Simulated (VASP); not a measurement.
# InAs in VASP: notebook

InAs is run at these levels: PBE+D3(BJ); tasks: single point.

Everything below comes from runs of VASP 6.6.1. Logs are shortened: lines on timing, memory, paths and dates and some standing lists are left out, and cuts for length are marked.

### 1 The cell of the first run

The cell holds a slab with vacuum, 4 atoms: a = 4.335 Å, b = 4.335 Å, c = 18.839 Å, α = 90.00°, β = 90.00°, γ = 120.00°.

### 2 Single point, PBE+D3(BJ) (layers slid over each other)

File INCAR:

```
PREC = Accurate ; ENCUT = 400
EDIFF = 1E-6 ; ISMEAR = 0
SIGMA = 0.05 ; LREAL = False
LASPH = True ; NELM = 120
ALGO = Normal ; ISIF = 2
LWAVE = False ; LCHARG = True
LDIPOL = True ; IDIPOL = 3
DIPOL = 0.5 0.5 0.382 ; GGA = PE
IVDW = 12 ; LELF = True
LVHAR = True ; LVACPOTAV = True
NBANDS = 26 ; GGA_COMPAT = False
NELMDL = -8
```

File KPOINTS:

```
regular mesh
0
Gamma
  6 6 1
```

File POSCAR:

```
InAs
1.0
    4.3353545871      0.0000000000      0.0000000000
   -2.1676772936      3.7545272069      0.0000000000
    0.0000000000      0.0000000000     18.8390631830
In As
2 2
Direct
    0.3333333333      0.6666666667      0.2744049182
    0.3333333333      1.6666666667      0.5249232983
    0.6666666667      0.3333333333      0.2388653807
    0.6666666667      1.3333333333      0.4893837609
```

Potentials or basis: VASP PAW PBE potentials, release 64 (In_d, As).

Started as:

```bash
$ cat potpaw_PBE.64/In_d/POTCAR potpaw_PBE.64/As/POTCAR > POTCAR
$ mpirun -np 1 vasp_std > vasp.out
```

OUTCAR:

```text
PREC = Accurate
   ENCUT = 400
   EDIFF = 1E-6
   ISMEAR = 0
   LREAL = False
   LASPH = True
   NELM = 120
   ISIF = 2
   GGA = PE
   IVDW = 12
   NELMDL = -8
 IVDW          = 12

 ion  position               nearest neighbor table
   1  0.333  0.667  0.274-   3 2.59   3 2.59   3 2.59
   2  0.333  0.667  0.525-   4 2.59   4 2.59   4 2.59
   3  0.667  0.333  0.239-   1 2.59   1 2.59   1 2.59
   4  0.667  0.333  0.489-   2 2.59   2 2.59   2 2.59

  LATTYP: Found a hexagonal cell.
 ALAT       =     4.3353545871
 C/A-ratio  =     4.3454492140

  Lattice vectors:

 A1 = (   4.3353545871,   0.0000000000,   0.0000000000)
 A2 = (  -2.1676772936,   3.7545272069,   0.0000000000)
 A3 = (   0.0000000000,   0.0000000000,  18.8390631830)

Analysis of symmetry for initial positions (statically):
=====================================================================
 Subroutine PRICEL returns:
 Original cell was already a primitive cell.

 Routine SETGRP: Setting up the symmetry group for a
 hexagonal supercell.

 Subroutine GETGRP returns: Found  6 space group operations
 (whereof  6 operations were pure point group operations)
 out of a pool of 24 trial point group operations.

The static configuration has the point symmetry C_3v.

Analysis of symmetry for dynamics (positions and initial velocities):
=====================================================================
 Subroutine PRICEL returns:
 Original cell was already a primitive cell.

 Routine SETGRP: Setting up the symmetry group for a
 hexagonal supercell.

 Subroutine GETGRP returns: Found  6 space group operations
 (whereof  6 operations were pure point group operations)
 out of a pool of 24 trial point group operations.

The dynamic configuration has the point symmetry C_3v.

 Subroutine INISYM returns: Found  6 space group operations
 (whereof  6 operations are pure point group operations),
 and found     1 'primitive' translations

----------------------------------------------------------------------------------------

                                     Primitive cell

  volume of cell :     306.6473

  direct lattice vectors                    reciprocal lattice vectors
     4.335354587  0.000000000  0.000000000     0.230661640  0.133172560  0.000000000
    -2.167677294  3.754527207  0.000000000     0.000000000  0.266345120  0.000000000
     0.000000000  0.000000000 18.839063183     0.000000000  0.000000000  0.053081196

  length of vectors
     4.335354587  4.335354587 18.839063183     0.266345120  0.266345120  0.053081196

  position of ions in fractional coordinates (direct lattice)
     0.333333333  0.666666667  0.274404918
     0.333333333  0.666666667  0.524923298
     0.666666667  0.333333333  0.238865381
     0.666666667  0.333333333  0.489383761

  ion indices of the primitive-cell ions
   primitive index   ion index
                 1           1
                 2           2
                 3           3
                 4           4

----------------------------------------------------------------------------------------

 KPOINTS: regular mesh

Automatic generation of k-mesh.
 Grid dimensions read from file:
 generate k-points for:    6    6    1

 Generating k-lattice:

  Cartesian coordinates                     Fractional coordinates (reciprocal lattice)
     0.038443607  0.022195427  0.000000000     0.166666667  0.000000000  0.000000000
     0.000000000  0.044390853  0.000000000     0.000000000  0.166666667  0.000000000
     0.000000000  0.000000000  0.053081196     0.000000000  0.000000000  1.000000000

  Length of vectors
     0.044390853  0.044390853  0.053081196

  Shift w.r.t. Gamma in fractional coordinates (k-lattice)
     0.000000000  0.000000000  0.000000000

 Subroutine IBZKPT returns following result:
 ===========================================

 Found      7 irreducible k-points:

 Following reciprocal coordinates:
            Coordinates               Weight
  0.000000  0.000000  0.000000      1.000000
  0.166667  0.000000  0.000000      6.000000
  0.333333  0.000000  0.000000      6.000000
  0.500000  0.000000  0.000000      3.000000
  0.166667  0.166667  0.000000      6.000000
  0.333333  0.166667  0.000000     12.000000
  0.333333  0.333333  0.000000      2.000000
   k-points           NKPTS =      7   k-points in BZ     NKDIM =      7   number of bands    NBANDS=     26
   number of dos      NEDOS =    301   number of ions     NIONS =      4
   total plane-waves  NPLWV =  98784
   dimension x,y,z NGX =    28 NGY =   28 NGZ =  126
   dimension x,y,z NGXF=    56 NGYF=   56 NGZF=  252
   ions per type =               2   2
   NGX,Y,Z   is equivalent  to a cutoff of  10.74, 10.74, 11.12 a.u.
   NGXF,Y,Z  is equivalent  to a cutoff of  21.47, 21.47, 22.24 a.u.
 SYSTEM =  unknown system
   PREC   = accura    normal or accurate (medium, high low for compatibility)
   ISTART =      0    job   : 0-new  1-cont  2-samecut
   ICHARG =      2    charge: 1-file 2-atom 10-const
   ISPIN  =      1    spin polarized calculation?
   LNONCOLLINEAR =      F non collinear calculations
   LSORBIT =      F    spin-orbit coupling
   LASPH  =      T    aspherical Exc in radial PAW
   ENCUT  =  400.0 eV  29.40 Ry    5.42 a.u.   7.07  7.07 30.72*2*pi/ulx,y,z
   NELM   =    120;   NELMIN=  2; NELMDL= -8     # of ELM steps
   EDIFF  = 0.1E-05   stopping-criterion for ELM
   LREAL  =      F    real-space projection
[... 7 lines left out ...]
   TEBEG  =    0.0;   TEEND  =   0.0 temperature during run
   PSTRESS=    0.0 pullay stress
   NELECT =      36.0000    total number of electrons
   NUPDOWN=      -1.0000    fix difference up-down
   EMIN   =  10.00;   EMAX   =-10.00  energy-range for DOS
   EFERMI =   0.00;   METHOD = LEGACY
   ISMEAR =     0;   SIGMA  =   0.05  broadening in eV -4-tet -1-fermi 0-gaus
   EFERMI_NEDOS =   21; number of points for ismear=-14 and -15
   IALGO  =     38    algorithm
   IMIX   =      4    mixing-type and parameters
     AMIX     =   0.40;   BMIX     =  1.00
     AMIX_MAG =   1.60;   BMIX_MAG =  1.00
  volume/ion in A,a.u.               =      76.66       517.34
  Fermi-wavevector in a.u.,A,eV,Ry     =   0.801609  1.514821  8.742791  0.642577
  Thomas-Fermi vector in A             =   1.909129
   LORBIT       =      0    0 simple, 1 ext, 2 COOP (PROOUT), +10 PAW based schemes
   GGA     = PE    functional components
   LHFCALC =     F    Hartree Fock is set to
   AEXX    =    0.0000 exact exchange contribution
   IVDW    =    12    specifies the selected vdW correction
   LEPSILON=     F    determine dielectric tensor
   LRPA    =     F    only Hartree local field effects (RPA)
 non-spin polarized calculation
 Gauss-broadening in eV      SIGMA  =   0.05
  energy-cutoff  :      400.00
  volume of cell :      306.65
 maximum number of plane-waves:      5613
   NGX = 15   NGY = 15   NGZ = 61

 number of electron      35.9999993 magnetization

 dipolmoment           0.000000      0.000000     -0.148940 electrons x Angstroem

 Free energy of the ion-electron system (eV)
  ---------------------------------------------------
  ext. energy  EPLUGINS =         0.00000000
  ---------------------------------------------------
  free energy    TOTEN  =       -13.80004904 eV

  energy without entropy =      -13.79911063  energy(sigma->0) =      -13.79957983

 E-fermi :  -1.2949     XC(G=0):  -4.2027

 val. band max:       -1.3496827233   @ k =   0.3333   0.3333   0.0000
 cond. band min:      -1.2550611493   @ k =   0.0000   0.0000   0.0000
 fundamental gap:      0.0946215740
 Fermi energy:        -1.2948762897

 k-point     1 :       0.0000    0.0000    0.0000
  band No.  band energies     occupation
      1     -16.1981      2.00000
      2     -16.0840      2.00000
      3     -16.0840      2.00000
      4     -15.9985      2.00000
      5     -15.9985      2.00000
      6     -15.4841      2.00000
[... 18 lines left out ...]
     25       2.9868      0.00000
     26       3.6005      0.00000

 k-point     2 :       0.1667    0.0000    0.0000
  band No.  band energies     occupation
      1     -16.1940      2.00000
      2     -16.0933      2.00000
      3     -16.0792      2.00000
      4     -16.0027      2.00000
      5     -15.9899      2.00000
      6     -15.4795      2.00000
[... 18 lines left out ...]
     25       3.4448      0.00000
     26       3.6513      0.00000

 k-point     3 :       0.3333    0.0000    0.0000
  band No.  band energies     occupation
      1     -16.1979      2.00000
      2     -16.1003      2.00000
      3     -16.0733      2.00000
      4     -16.0103      2.00000
      5     -15.9689      2.00000
      6     -15.4820      2.00000
[... 18 lines left out ...]
     25       4.4281      0.00000
     26       5.0088      0.00000

 k-point     4 :       0.5000    0.0000    0.0000
  band No.  band energies     occupation
      1     -16.2056      2.00000
      2     -16.0984      2.00000
      3     -16.0717      2.00000
      4     -16.0136      2.00000
      5     -15.9568      2.00000
      6     -15.4891      2.00000
[... 18 lines left out ...]
     25       4.8166      0.00000
     26       5.2312      0.00000

 k-point     5 :       0.1667    0.1667    0.0000
  band No.  band energies     occupation
      1     -16.1927      2.00000
      2     -16.1013      2.00000
      3     -16.0751      2.00000
      4     -16.0073      2.00000
      5     -15.9765      2.00000
      6     -15.4772      2.00000
[... 18 lines left out ...]
     25       3.4228      0.00000
     26       4.4081      0.00000

 k-point     6 :       0.3333    0.1667    0.0000
  band No.  band energies     occupation
      1     -16.1974      2.00000
      2     -16.1008      2.00000
      3     -16.0745      2.00000
      4     -16.0108      2.00000
      5     -15.9634      2.00000
      6     -15.4809      2.00000
[... 18 lines left out ...]
     25       4.6217      0.00000
     26       4.7916      0.00000

 k-point     7 :       0.3333    0.3333    0.0000
  band No.  band energies     occupation
      1     -16.1930      2.00000
      2     -16.1012      2.00000
      3     -16.0769      2.00000
      4     -16.0089      2.00000
      5     -15.9657      2.00000
      6     -15.4762      2.00000
[... 18 lines left out ...]
     25       4.3499      0.00000
     26       5.2548      0.00000

------------------------ aborting loop because EDIFF is reached ----------------------------------------

 Edisp (eV)   -0.69866

 E8    (eV) :    -0.3317

  FORCE on cell =-STRESS in cart. coord.  units (eV):
  Direction    XX          YY          ZZ          XY          YZ          ZX
  --------------------------------------------------------------------------------------
  -------------------------------------------------------------------------------------
  Total      -0.06254    -0.06254    -0.24866     0.00000     0.00000     0.00000
  in kB      -0.32676    -0.32676    -1.29919     0.00000     0.00000     0.00000
  external pressure =       -0.65 kB  Pullay stress =        0.00 kB

 VOLUME and BASIS-vectors are now :
 -----------------------------------------------------------------------------
  energy-cutoff  :      400.00
  volume of cell :      306.65
      direct lattice vectors                 reciprocal lattice vectors
     4.335354587  0.000000000  0.000000000     0.230661640  0.133172560  0.000000000
    -2.167677294  3.754527207  0.000000000     0.000000000  0.266345120  0.000000000
     0.000000000  0.000000000 18.839063183     0.000000000  0.000000000  0.053081196

 POSITION                                       TOTAL-FORCE (eV/Angst)
 -----------------------------------------------------------------------------------
     -0.00000      2.50302      5.16953         0.000000     -0.000000      0.077118
     -0.00000      2.50302      9.88906        -0.000000      0.000000      0.024278
      2.16768      1.25151      4.50000         0.000000     -0.000000     -0.019554
      2.16768      1.25151      9.21953        -0.000000      0.000000     -0.081842
 -----------------------------------------------------------------------------------
    total drift:                               -0.000001      0.000001     -0.002315

  FREE ENERGIE OF THE ION-ELECTRON SYSTEM (eV)
  ---------------------------------------------------
  free  energy   TOTEN  =       -14.4987082773 eV

  energy  without entropy=      -14.4977698741  energy(sigma->0) =      -14.49823908

 vacuum level on the upper side and lower side of the slab         2.433         4.088
```

It took 2.6 min on 1 thread of Intel Xeon (Emerald Rapids), shared host; peak memory 0.31 GiB.

Results:

| Property | Result |
| --- | --- |
| Free energy | -14.4987 eV |
| Largest force | 0.082 eV/Å |
| Band gap on the k mesh | 0.09 eV (least direct gap 0.13 eV) |
| Dispersion energy per atom | -0.175 eV |

Forces in eV/Å, atoms in the order of the input:
```
In   0.000  0.000  0.077
In   0.000  0.000  0.024
As   0.000  0.000 -0.020
As   0.000  0.000 -0.082
```

Levels at points of the mesh, in eV from the valence-band top:
| k point | band 14 | band 15 | band 16 | band 17 | band 18 | band 19 | band 20 | band 21 | band 22 | band 23 |
| --- | --- | --- | --- | --- | --- | --- | --- | --- | --- | --- |
| (0.00, 0.00, 0.00) | -2.27 | -0.78 | -0.78 | -0.04 | -0.04 | 0.09 | 0.81 | 2.43 | 3.84 | 4.21 |
| (0.50, 0.00, 0.00) | -5.05 | -2.01 | -1.33 | -1.27 | -0.43 | 0.84 | 1.54 | 2.11 | 2.74 | 5.01 |

Caveat: the cell differs from its parent crystal (layers slid over each other); semilocal functionals underestimate gaps, and a narrow one can read as zero; spin-orbit coupling is left out, which moves the levels of the heavy elements.

(Continued in part 2 of 2.)
